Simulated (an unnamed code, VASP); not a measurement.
## GaP: VASP beside the unnamed code

File INCAR:

```
ALGO = Normal ; EDIFF = 1E-6
ENCUT = 500 ; GGA = PE
GGA_COMPAT = F ; ISIF = 2
ISMEAR = 0 ; LASPH = T
LCHARG = F ; LREAL = F
LWAVE = F ; NBANDS = 16
NELM = 120 ; PREC = Accurate
SIGMA = 0.02
```

KPOINTS

```
k-points
0
Gamma
  8 8 8
```

Contents of POSCAR:

```
GaP
1.0
    0.0000000000      2.7533029095      2.7533029095
    2.7533029095      0.0000000000      2.7533029095
    2.7533029095      2.7533029095      0.0000000000
Ga P
1 1
Direct
    0.0000000000      0.0000000000      0.0000000000
    0.2500000000      0.2500000000      0.2500000000
```

Input for the unnamed code:

```yaml
crystal:
  lattice:
    - [0.0, 2.7533029095, 2.7533029095]
    - [2.7533029095, 0.0, 2.7533029095]
    - [2.7533029095, 2.7533029095, 0.0]
  atoms:
    - { symbol: Ga, position: [0.0, 0.0, 0.0] }
    - { symbol: P, position: [0.25, 0.25, 0.25] }
basis:
  ecutwfc: 420
kpoints:
  mp_grid: { grid: [8, 8, 8] }
  band_path:
    path:
      - [[0.0, 0.0, 0.0], [-0.5, -0.5, 0.0], [-0.375, -0.375, 0.25]]
      - [[-0.375, 0.0, 0.375], [0.0, 0.0, 0.0], [0.0, 0.0, 0.5], [-0.5, -0.25, 0.25], [-0.5, -0.5, 0.0]]
    npoints: 10
hamiltonian:
  xc: pbe
  pseudopotentials: { kind: paw, paw: { folder: soft_1 } }
scf:
  occupations: { method: gaussian, width: 0.02 }
  n_extra_bands: 7
output:
  forces: true
  stress: true
  eigenvalues: true
  write_density: true
  write_potential: true
  elf: true
  volumetric_format: npy
```

Alike in both runs: task single point; functional PBE; k mesh 8 × 8 × 8; occupations gaussian, width 0.02 eV; no spin polarisation.

|  | VASP | unnamed code |
| --- | --- | --- |
| version | VASP 6.6.1 | unnamed code |
| potentials or method | VASP PAW PBE potentials, release 64 (Ga_d, P) | scalar-relativistic, plane waves, PAW |
| plane-wave cutoff (eV) | 500 | 420 |
| valence electrons in the cell | 18 | 18 |

```csv
,VASP,unnamed code,unnamed code less VASP
gap on the k mesh at the Fermi level (eV),1.57,1.58,+0.004
least direct gap on the mesh (eV),1.57,1.58,+0.004
pressure (GPa),-0.1,0.0,+0.10
```

How long it took:

|  | VASP | unnamed code |
| --- | --- | --- |
| wall time | not given | 1.4 s |
| run on | 1 core | 4 threads |
| processor | AMD EPYC 7R13 | Arm Neoverse V1 |
| launch command | `mpirun -np 1 vasp_std > vasp.out` | `dft run input.yaml --threads 4 --pin off --max-ram 10240MiB --backend cpu --events-out ev --progress --plain --runs-dir out` |

Each time is that of a single run on a shared host, so it is rough. A run may also have computed things that aren't shown. The unnamed code was a development build. These times show the scale of the cost.
